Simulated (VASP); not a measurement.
# AlN (P6_3mc) in VASP: single point with PBE

Aim: the single point of AlN with PBE.

Program: VASP 6.6.1. These are calculated values, not measurements. Logs are shortened: lines on timing, memory, paths and dates and some standing lists are left out, and cuts for length are marked.

## Step 1: The cell of the first run

It takes space group P6_3mc (No. 186, hexagonal). The conventional cell has a = 3.130 Å, b = 3.130 Å, c = 5.018 Å, α = 90.00°, β = 90.00°, γ = 120.00°. Al (site symmetry 3m) has 4 N at 1.90 to 1.91 Å within 2.5 Å. Within 2.5 Å of N (site symmetry 3m) lie 4 Al at 1.90 to 1.91 Å.

## Step 2: Single point, PBE

Contents of INCAR:

```
SYSTEM = AlN
ALGO = Normal
EDIFF = 1E-6
ENCUT = 600
GGA = PE
GGA_COMPAT = .False.
ISIF = 2
ISMEAR = 0
LASPH = .True.
LCHARG = .False.
LREAL = .False.
LWAVE = .False.
NBANDS = 16
NELM = 120
PREC = Accurate
SIGMA = 0.01
```

Contents of KPOINTS:

```
k-points
0
Gamma
  10 10 6
  0 0 0
```

Contents of POSCAR:

```
AlN
1.0
    3.1302062014      0.0000000289      0.0000000000
   -1.5651031257      2.7108380751      0.0000000000
    0.0000000000      0.0000000000      5.0180581704
Al N
2 2
Direct
    0.6666666666      0.3333333334      0.4992348500
    0.3333333332      0.6666666666      0.9992348499
    0.6666666666      0.3333333334      0.8807651499
    0.3333333332      0.6666666666      0.3807651500
```

Potentials or basis: VASP PAW PBE potentials, release 64 (Al, N).

Command:

```
$ cat potpaw_PBE.64/Al/POTCAR potpaw_PBE.64/N/POTCAR > POTCAR
$ mpirun -np 1 vasp_std > vasp.out
```

OUTCAR:

```text
SYSTEM = AlN
   EDIFF = 1E-6
   ENCUT = 600
   GGA = PE
   ISIF = 2
   ISMEAR = 0
   LASPH = .True.
   LREAL = .False.
   NELM = 120
   PREC = Accurate

 ion  position               nearest neighbor table
   1  0.667  0.333  0.499-   4 1.90   4 1.90   4 1.90   3 1.91   2 3.09   2 3.09   2 3.09   2 3.09
                             2 3.09   2 3.09
   2  0.333  0.667  0.999-   3 1.90   3 1.90   3 1.90   4 1.91   1 3.09   1 3.09   1 3.09   1 3.09
                             1 3.09   1 3.09
   3  0.667  0.333  0.881-   2 1.90   2 1.90   2 1.90   1 1.91
   4  0.333  0.667  0.381-   1 1.90   1 1.90   1 1.90   2 1.91

  LATTYP: Found a hexagonal cell.
 ALAT       =     3.1302062014
 C/A-ratio  =     1.6031078618

  Lattice vectors:

 A1 = (   3.1302062014,   0.0000000289,   0.0000000000)
 A2 = (  -1.5651031257,   2.7108380751,   0.0000000000)
 A3 = (   0.0000000000,   0.0000000000,   5.0180581704)

Analysis of symmetry for initial positions (statically):
=====================================================================
 Subroutine PRICEL returns:
 Original cell was already a primitive cell.

 Routine SETGRP: Setting up the symmetry group for a
 hexagonal supercell.

 Subroutine GETGRP returns: Found 12 space group operations
 (whereof  6 operations were pure point group operations)
 out of a pool of 24 trial point group operations.

The static configuration has the point symmetry C_3v.
 The point group associated with its full space group is C_6v.

Analysis of symmetry for dynamics (positions and initial velocities):
=====================================================================
 Subroutine PRICEL returns:
 Original cell was already a primitive cell.

 Routine SETGRP: Setting up the symmetry group for a
 hexagonal supercell.

 Subroutine GETGRP returns: Found 12 space group operations
 (whereof  6 operations were pure point group operations)
 out of a pool of 24 trial point group operations.

The dynamic configuration has the point symmetry C_3v.
 The point group associated with its full space group is C_6v.

 Subroutine INISYM returns: Found 12 space group operations
 (whereof  6 operations are pure point group operations),
 and found     1 'primitive' translations

----------------------------------------------------------------------------------------

                                     Primitive cell

  volume of cell :      42.5806

  direct lattice vectors                    reciprocal lattice vectors
     3.130206201  0.000000029  0.000000000     0.319467770  0.184444807  0.000000000
    -1.565103126  2.710838075  0.000000000    -0.000000003  0.368889608  0.000000000
     0.000000000  0.000000000  5.018058170     0.000000000  0.000000000  0.199280273

  length of vectors
     3.130206201  3.130206201  5.018058170     0.368889608  0.368889608  0.199280273

  position of ions in fractional coordinates (direct lattice)
     0.666666667  0.333333333  0.499234850
     0.333333333  0.666666667  0.999234850
     0.666666667  0.333333333  0.880765150
     0.333333333  0.666666667  0.380765150

  ion indices of the primitive-cell ions
   primitive index   ion index
                 1           1
                 2           2
                 3           3
                 4           4

----------------------------------------------------------------------------------------

 KPOINTS: k-points

Automatic generation of k-mesh.
 Grid dimensions read from file:
 generate k-points for:   10   10    6

 Generating k-lattice:

  Cartesian coordinates                     Fractional coordinates (reciprocal lattice)
     0.031946777  0.018444481  0.000000000     0.100000000  0.000000000  0.000000000
    -0.000000000  0.036888961  0.000000000     0.000000000  0.100000000  0.000000000
     0.000000000  0.000000000  0.033213379     0.000000000  0.000000000  0.166666667

  Length of vectors
     0.036888961  0.036888961  0.033213379

  Shift w.r.t. Gamma in fractional coordinates (k-lattice)
     0.000000000  0.000000000  0.000000000

 Subroutine IBZKPT returns following result:
 ===========================================

 Found     56 irreducible k-points:

 Following reciprocal coordinates:
            Coordinates               Weight
  0.000000  0.000000  0.000000      1.000000
  0.100000  0.000000  0.000000      6.000000
  0.200000  0.000000  0.000000      6.000000
  0.300000  0.000000  0.000000      6.000000
  0.400000  0.000000  0.000000      6.000000
  0.500000  0.000000  0.000000      3.000000
[... 16 lines left out ...]
  0.300000  0.100000  0.166667     24.000000
  0.400000  0.100000  0.166667     24.000000
 [... further k-points ...]
   k-points           NKPTS =     56   k-points in BZ     NKDIM =     56   number of bands    NBANDS=     16
   number of dos      NEDOS =    301   number of ions     NIONS =      4
   total plane-waves  NPLWV =  31360
   dimension x,y,z NGX =    28 NGY =   28 NGZ =   40
   dimension x,y,z NGXF=    56 NGYF=   56 NGZF=   80
   ions per type =               2   2
   NGX,Y,Z   is equivalent  to a cutoff of  14.87, 14.87, 13.25 a.u.
   NGXF,Y,Z  is equivalent  to a cutoff of  29.74, 29.74, 26.50 a.u.
 SYSTEM =  AlN
   PREC   = accura    normal or accurate (medium, high low for compatibility)
   ISTART =      0    job   : 0-new  1-cont  2-samecut
   ICHARG =      2    charge: 1-file 2-atom 10-const
   ISPIN  =      1    spin polarized calculation?
   LNONCOLLINEAR =      F non collinear calculations
   LSORBIT =      F    spin-orbit coupling
   LASPH  =      T    aspherical Exc in radial PAW
   ENCUT  =  600.0 eV  44.10 Ry    6.64 a.u.   6.25  6.25 10.02*2*pi/ulx,y,z
   NELM   =    120;   NELMIN=  2; NELMDL= -5     # of ELM steps
   EDIFF  = 0.1E-05   stopping-criterion for ELM
   LREAL  =      F    real-space projection
   EDIFFG = 0.1E-04   stopping-criterion for IOM
   NSW    =      0    number of steps for IOM
   IBRION =     -1    ionic relax: 0-MD 1-quasi-New 2-CG
   NFREE  =      0    steps in history (QN), initial steepest desc. (CG)
   ISIF   =      2    stress and relaxation
   ISYM   =      2    0-nonsym 1-usesym 2-fastsym
   POTIM  = 0.5000    time-step for ionic-motion
   TEBEG  =    0.0;   TEEND  =   0.0 temperature during run
   PSTRESS=    0.0 pullay stress
   NELECT =      16.0000    total number of electrons
   NUPDOWN=      -1.0000    fix difference up-down
   EMIN   =  10.00;   EMAX   =-10.00  energy-range for DOS
   EFERMI =   0.00;   METHOD = LEGACY
   ISMEAR =     0;   SIGMA  =   0.01  broadening in eV -4-tet -1-fermi 0-gaus
   EFERMI_NEDOS =   21; number of points for ismear=-14 and -15
   IALGO  =     38    algorithm
   IMIX   =      4    mixing-type and parameters
     AMIX     =   0.40;   BMIX     =  1.00
     AMIX_MAG =   1.60;   BMIX_MAG =  1.00
  volume/ion in A,a.u.               =      10.65        71.84
  Fermi-wavevector in a.u.,A,eV,Ry     =   1.181347  2.232422 18.988023  1.395580
  Thomas-Fermi vector in A             =   2.317622
   LORBIT       =      0    0 simple, 1 ext, 2 COOP (PROOUT), +10 PAW based schemes
   GGA     = PE    functional components
   LHFCALC =     F    Hartree Fock is set to
   AEXX    =    0.0000 exact exchange contribution
   IVDW    =     0    specifies the selected vdW correction
   LEPSILON=     F    determine dielectric tensor
   LRPA    =     F    only Hartree local field effects (RPA)
 non-spin polarized calculation
 Gauss-broadening in eV      SIGMA  =   0.01
  energy-cutoff  :      600.00
  volume of cell :       42.58
 maximum number of plane-waves:      1448
 NGX is ok and might be reduce to    28

 number of electron      15.9999999 magnetization

 Free energy of the ion-electron system (eV)
  ---------------------------------------------------
  ext. energy  EPLUGINS =         0.00000000
  ---------------------------------------------------
  free energy    TOTEN  =       -29.78354384 eV

  energy without entropy =      -29.78354384  energy(sigma->0) =      -29.78354384

 E-fermi :   6.0536     XC(G=0): -10.8270

 val. band max:        5.9639543663   @ k =   0.0000   0.0000   0.0000
 cond. band min:      10.0075054774   @ k =   0.0000   0.0000   0.0000
 fundamental gap:      4.0435511111
 Fermi energy:         6.0536031475

 k-point     1 :       0.0000    0.0000    0.0000
  band No.  band energies     occupation
      1      -9.1041      2.00000
      2      -7.0216      2.00000
      3       0.0583      2.00000
      4       5.1188      2.00000
      5       5.1188      2.00000
      6       5.7614      2.00000
[... 8 lines left out ...]
     15      18.9296      0.00000
     16      18.9296      0.00000

 k-point     2 :       0.1000    0.0000    0.0000
  band No.  band energies     occupation
      1      -8.9796      2.00000
      2      -6.9515      2.00000
      3       0.2075      2.00000
      4       4.5441      2.00000
      5       4.9585      2.00000
      6       5.1914      2.00000
[... 8 lines left out ...]
     15      18.8863      0.00000
     16      18.9946      0.00000

 k-point     3 :       0.2000    0.0000    0.0000
  band No.  band energies     occupation
      1      -8.6227      2.00000
      2      -6.7692      2.00000
      3       0.6437      2.00000
      4       3.2516      2.00000
      5       4.0907      2.00000
      6       4.6091      2.00000
[... 8 lines left out ...]
     15      18.0591      0.00000
     16      18.5926      0.00000

 k-point     4 :       0.3000    0.0000    0.0000
  band No.  band energies     occupation
      1      -8.0900      2.00000
      2      -6.5631      2.00000
      3       1.3227      2.00000
      4       1.9151      2.00000
      5       2.9898      2.00000
      6       4.2521      2.00000
[... 8 lines left out ...]
     15      17.8280      0.00000
     16      19.7643      0.00000

 k-point     5 :       0.4000    0.0000    0.0000
  band No.  band energies     occupation
      1      -7.5096      2.00000
      2      -6.4731      2.00000
      3       0.9400      2.00000
      4       2.0904      2.00000
      5       2.2190      2.00000
      6       3.9999      2.00000
[... 8 lines left out ...]
     15      18.2647      0.00000
     16      20.8422      0.00000

 k-point     6 :       0.5000    0.0000    0.0000
  band No.  band energies     occupation
      1      -7.1906      2.00000
      2      -6.5157      2.00000
      3       0.5887      2.00000
      4       1.8423      2.00000
      5       2.6694      2.00000
      6       3.9100      2.00000
[... 8 lines left out ...]
     15      18.6432      0.00000
     16      20.8613      0.00000
[... 267 lines left out ...]
 k-point    21 :       0.1000    0.1000    0.1667
  band No.  band energies     occupation
      1      -8.6403      2.00000
      2      -7.0004      2.00000
      3       0.7864      2.00000
      4       3.9219      2.00000
      5       3.9231      2.00000
      6       4.8311      2.00000
[... 8 lines left out ...]
     15      18.2721      0.00000
     16      19.1372      0.00000

 k-point    22 :       0.2000    0.1000    0.1667
  band No.  band energies     occupation
      1      -8.2018      2.00000
      2      -6.7704      2.00000
      3       1.1691      2.00000
      4       2.7032      2.00000
      5       3.1547      2.00000
      6       4.3360      2.00000
[... 8 lines left out ...]
     15      18.1789      0.00000
     16      19.5206      0.00000

 k-point    23 :       0.3000    0.1000    0.1667
  band No.  band energies     occupation
      1      -7.6496      2.00000
      2      -6.5704      2.00000
      3       1.1281      2.00000
      4       1.9538      2.00000
      5       2.7027      2.00000
      6       3.8720      2.00000
[... 8 lines left out ...]
     15      18.1534      0.00000
     16      20.1881      0.00000

 k-point    24 :       0.4000    0.1000    0.1667
  band No.  band energies     occupation
      1      -7.1718      2.00000
      2      -6.5302      2.00000
      3       0.6313      2.00000
      4       1.6166      2.00000
      5       2.9446      2.00000
      6       3.7070      2.00000
[... 8 lines left out ...]
     15      18.4262      0.00000
     16      20.6579      0.00000

 [... further k-points ...]

------------------------ aborting loop because EDIFF is reached ----------------------------------------

  FORCE on cell =-STRESS in cart. coord.  units (eV):
  Direction    XX          YY          ZZ          XY          YZ          ZX
  --------------------------------------------------------------------------------------
  -------------------------------------------------------------------------------------
  Total       -0.1050225     -0.1050225     -0.0894263     -0.0000000      0.0000000     -0.0000000
  in kB       -3.9516711     -3.9516711     -3.3648356     -0.0000000      0.0000000     -0.0000000
  external PRESSURE =      -3.7560593 kB  Pullay stress =       0.0000000 kB

 VOLUME and BASIS-vectors are now :
 -----------------------------------------------------------------------------
  energy-cutoff  :      600.00
  volume of cell :       42.58
      direct lattice vectors                 reciprocal lattice vectors
     3.130206201  0.000000029  0.000000000     0.319467770  0.184444807  0.000000000
    -1.565103126  2.710838075  0.000000000    -0.000000003  0.368889608  0.000000000
     0.000000000  0.000000000  5.018058170     0.000000000  0.000000000  0.199280273

 POSITION                                       TOTAL-FORCE (eV/Angst)
 -----------------------------------------------------------------------------------
      1.56510      0.90361      2.50519        -0.000000     -0.000000      0.000248
     -0.00000      1.80723      5.01422        -0.000000     -0.000000      0.000248
      1.56510      0.90361      4.41973         0.000000      0.000000     -0.000248
     -0.00000      1.80723      1.91070        -0.000000     -0.000000     -0.000248
 -----------------------------------------------------------------------------------
    total drift:                                0.000000     -0.000000      0.000522

  FREE ENERGIE OF THE ION-ELECTRON SYSTEM (eV)
  ---------------------------------------------------
  free  energy   TOTEN  =       -29.7835438431 eV

  energy  without entropy=      -29.7835438431  energy(sigma->0) =      -29.78354384
```

Run time: 38 s. Hardware: 1 thread of Intel Xeon 8481C, shared host; peak memory 0.19 GiB.

What came out:

| Item | Value |
| --- | --- |
| Free energy | -29.7835 eV |
| Pressure | -0.4 GPa |
| Band gap on the k mesh | 4.04 eV |
